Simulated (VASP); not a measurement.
# AlAs (R3m) in VASP: a series of runs, part 2 of 2

VASP 6.6.1.

## (3) Electric field gradients, PBEsol (equal xy, yz and zx shear strains of +1 %)

INCAR

```
SYSTEM = AlAs
PREC = Accurate
ENCUT = 400
EDIFF = 1E-8
ISMEAR = -1
SIGMA = 0.05
LREAL = .FALSE.
LASPH = .TRUE.
NELM = 120
ALGO = Normal
ISIF = 2
LWAVE = .FALSE.
LCHARG = .FALSE.
GGA = PS
LEFG = .TRUE.
NBANDS = 11
GGA_COMPAT = .FALSE.
```

KPOINTS

```
regular mesh
0
G
  10 10 10
  0 0 0
```

POSCAR

```
AlAs
1.0
    0.0283040000      2.8445520000      2.8445520000
    2.8445520000      0.0283040000      2.8445520000
    2.8445520000      2.8445520000      0.0283040000
Al As
1 1
Direct
    0.0000000000      0.0000000000      0.0000000000
    0.7500000000      0.7500000000      0.7500000000
```

Potentials or basis: VASP PAW PBE potentials, release 64 (Al, As).

Run with:

```console
> cat potpaw_PBE.64/Al/POTCAR potpaw_PBE.64/As/POTCAR > POTCAR
> mpirun -np 1 vasp_std > vasp.out
```

OUTCAR:

```text
SYSTEM = AlAs
   PREC = Accurate
   ENCUT = 400
   EDIFF = 1E-8
   ISMEAR = -1
   LREAL = .FALSE.
   LASPH = .TRUE.
   NELM = 120
   ISIF = 2
   GGA = PS

 ion  position               nearest neighbor table
   1  0.000  0.000  0.000-   2 2.44   2 2.44   2 2.44   2 2.48
   2  0.750  0.750  0.750-   1 2.44   1 2.44   1 2.44   1 2.48

  LATTYP: Found a trigonal (rhomboedric) cell.
 ALAT       =     4.0229035879
 COS(alpha) =     0.5099250056

  Lattice vectors:

 A1 = (   0.0283040000,   2.8445520000,   2.8445520000)
 A2 = (   2.8445520000,   0.0283040000,   2.8445520000)
 A3 = (   2.8445520000,   2.8445520000,   0.0283040000)

Analysis of symmetry for initial positions (statically):
=====================================================================
 Subroutine PRICEL returns:
 Original cell was already a primitive cell.

 Routine SETGRP: Setting up the symmetry group for a
 trigonal (rhombohedral) supercell.

 Subroutine GETGRP returns: Found  6 space group operations
 (whereof  6 operations were pure point group operations)
 out of a pool of 12 trial point group operations.

The static configuration has the point symmetry C_3v.

Analysis of symmetry for dynamics (positions and initial velocities):
=====================================================================
 Subroutine PRICEL returns:
 Original cell was already a primitive cell.

 Routine SETGRP: Setting up the symmetry group for a
 trigonal (rhombohedral) supercell.

 Subroutine GETGRP returns: Found  6 space group operations
 (whereof  6 operations were pure point group operations)
 out of a pool of 12 trial point group operations.

[... 479 lines left out ...]
      1      -6.6572      2.00000
      2      -0.7485      2.00000
      3       1.6874      2.00000
      4       1.9402      2.00000
      5       5.8643      0.00000
      6       7.0256      0.00000
      7      11.3146      0.00000
      8      11.7592      0.00000
      9      13.8470      0.00000
     10      15.2494      0.00000
     11      16.7175      0.00000

 [... further k-points ...]

------------------------ aborting loop because EDIFF is reached ----------------------------------------

  FORCE on cell =-STRESS in cart. coord.  units (eV):
  Direction    XX          YY          ZZ          XY          YZ          ZX
  --------------------------------------------------------------------------------------
  -------------------------------------------------------------------------------------
  Total        0.2353673      0.2353673      0.2353673     -0.2148851     -0.2148851     -0.2148851
  in kB        8.3160230      8.3160230      8.3160230     -7.5923456     -7.5923456     -7.5923456
  external PRESSURE =       8.3160230 kB  Pullay stress =       0.0000000 kB

 VOLUME and BASIS-vectors are now :
 -----------------------------------------------------------------------------
  energy-cutoff  :      400.00
  volume of cell :       45.35
      direct lattice vectors                 reciprocal lattice vectors
     0.028304000  2.844552000  2.844552000    -0.178420099  0.176662266  0.176662266
     2.844552000  0.028304000  2.844552000     0.176662266 -0.178420099  0.176662266
     2.844552000  2.844552000  0.028304000     0.176662266  0.176662266 -0.178420099

 POSITION                                       TOTAL-FORCE (eV/Angst)
 -----------------------------------------------------------------------------------
      0.00000      0.00000      0.00000        -0.078591     -0.078591     -0.078591
      4.28806      4.28806      4.28806         0.078591      0.078591      0.078591
 -----------------------------------------------------------------------------------
    total drift:                               -0.000008     -0.000008     -0.000008

  FREE ENERGIE OF THE ION-ELECTRON SYSTEM (eV)
  ---------------------------------------------------
  free  energy   TOTEN  =       -10.0611525930 eV

  energy  without entropy=      -10.0611525657  energy(sigma->0) =      -10.06115258

 Electric field gradients (V/A^2)
---------------------------------------------------------------------
 ion       V_xx      V_yy      V_zz      V_xy      V_xz      V_yz
---------------------------------------------------------------------
   1      -0.000    -0.000     0.000     1.488     1.488     1.488
   2       0.000    -0.000     0.000     5.071     5.071     5.071
---------------------------------------------------------------------

 Electric field gradients after diagonalization (V/A^2)
 (convention: |V_zz| > |V_xx| > |V_yy|)
----------------------------------------------------------------------
 ion       V_xx      V_yy      V_zz     asymmetry (V_yy - V_xx)/ V_zz
----------------------------------------------------------------------
   1      -1.488    -1.488     2.976       0.000
   2      -5.071    -5.071    10.143       0.000
----------------------------------------------------------------------

           NMR quadrupolar parameters

 Cq : quadrupolar parameter    Cq=e*Q*V_zz/h
 eta: asymmetry parameters     (V_yy - V_xx)/ V_zz
 Q  : nuclear electric quadrupole moment in mb (millibarn)
----------------------------------------------------------------------
 ion       Cq(MHz)       eta       Q (mb)
----------------------------------------------------------------------
   1       0.007       0.000       1.000
   2       0.025       0.000       1.000
----------------------------------------------------------------------
```

OSZICAR:

```text
N       E                     dE             d eps       ncg     rms          rms(c)
DAV:   1     0.104325274913E+02    0.10433E+02   -0.24830E+03  2576   0.430E+02
DAV:   2    -0.953271121209E+01   -0.19965E+02   -0.19195E+02  3232   0.804E+01
DAV:   3    -0.103234030778E+02   -0.79069E+00   -0.78937E+00  3195   0.159E+01
DAV:   4    -0.103292115359E+02   -0.58085E-02   -0.58080E-02  2955   0.163E+00
DAV:   5    -0.103293107339E+02   -0.99198E-04   -0.99197E-04  3116   0.206E-01    0.328E+00
DAV:   6    -0.101099768274E+02    0.21933E+00   -0.34942E-01  2786   0.211E+00    0.187E+00
DAV:   7    -0.100628311726E+02    0.47146E-01   -0.17412E-01  2978   0.159E+00    0.654E-01
DAV:   8    -0.100610902737E+02    0.17409E-02   -0.10939E-02  2873   0.484E-01    0.927E-02
DAV:   9    -0.100611044846E+02   -0.14211E-04   -0.50214E-04  2987   0.119E-01    0.440E-02
DAV:  10    -0.100611484549E+02   -0.43970E-04   -0.48711E-05  2843   0.380E-02    0.964E-03
DAV:  11    -0.100611527326E+02   -0.42776E-05   -0.70714E-06  3060   0.134E-02    0.520E-03
DAV:  12    -0.100611525495E+02    0.18307E-06   -0.12051E-06  2916   0.474E-03    0.189E-03
DAV:  13    -0.100611525909E+02   -0.41459E-07   -0.53095E-08  3088   0.134E-03    0.116E-03
DAV:  14    -0.100611525930E+02   -0.20221E-08   -0.11938E-08  2707   0.482E-04
   1 F= -.10061153E+02 E0= -.10061153E+02  d E =-.272575E-07
```

Wall time 25 s (1 thread of Intel Xeon 6975P-C (Granite Rapids), shared host); peak memory 0.17 GiB.

Results:

| Quantity | Value |
| --- | --- |
| Free energy | -10.0612 eV |
| Pressure | 0.8 GPa |
| Largest force | 0.136 eV/Å |
| Band gap on the k mesh | 1.30 eV (least direct gap 1.95 eV) |
| Largest electric field gradient by atom | Al +3.0; As +10.1 V/Å² |

Forces in eV/Å, atoms in the order of the input:
```
Al  -0.079 -0.079 -0.079
As   0.079  0.079  0.079
```

Stress tensor (GPa, compression positive):
```
 0.83 -0.76 -0.76
-0.76  0.83 -0.76
-0.76 -0.76  0.83
```

Levels at points of the mesh, in eV from the valence-band top:
| k point | band 1 | band 2 | band 3 | band 4 | band 5 | band 6 | band 7 | band 8 | band 9 |
| --- | --- | --- | --- | --- | --- | --- | --- | --- | --- |
| (0.00, 0.00, 0.00) | -11.91 | -0.06 | 0.00 | 0.00 | 1.95 | 4.12 | 4.31 | 4.31 | 8.70 |
| (0.50, 0.00, 0.00) | -10.46 | -5.62 | -0.87 | -0.86 | 2.02 | 4.52 | 4.67 | 7.54 | 10.98 |
| (0.50, 0.50, 0.00) | -9.93 | -5.46 | -2.25 | -2.16 | 1.30 | 2.20 | 10.25 | 10.26 | 11.66 |
| (0.50, 0.50, 0.50) | -10.53 | -5.62 | -0.78 | -0.78 | 2.17 | 4.67 | 4.67 | 7.63 | 11.01 |

Electric field gradients, principal values (V/Å²):
```tsv
atom	least	middle	greatest (by size)
1 Al	-1.488	-1.488	2.976
2 As	-5.071	-5.071	10.143
```

Caveat: the cell differs from its parent crystal (equal xy, yz and zx shear strains of +1 %); without QUAD_EFG the Cq values of the log hold for a quadrupole moment of 1 mb, not for the nuclei; the PAW data sets were made with another functional, which shifts forces and pressure a little. A k mesh can miss the band edges.
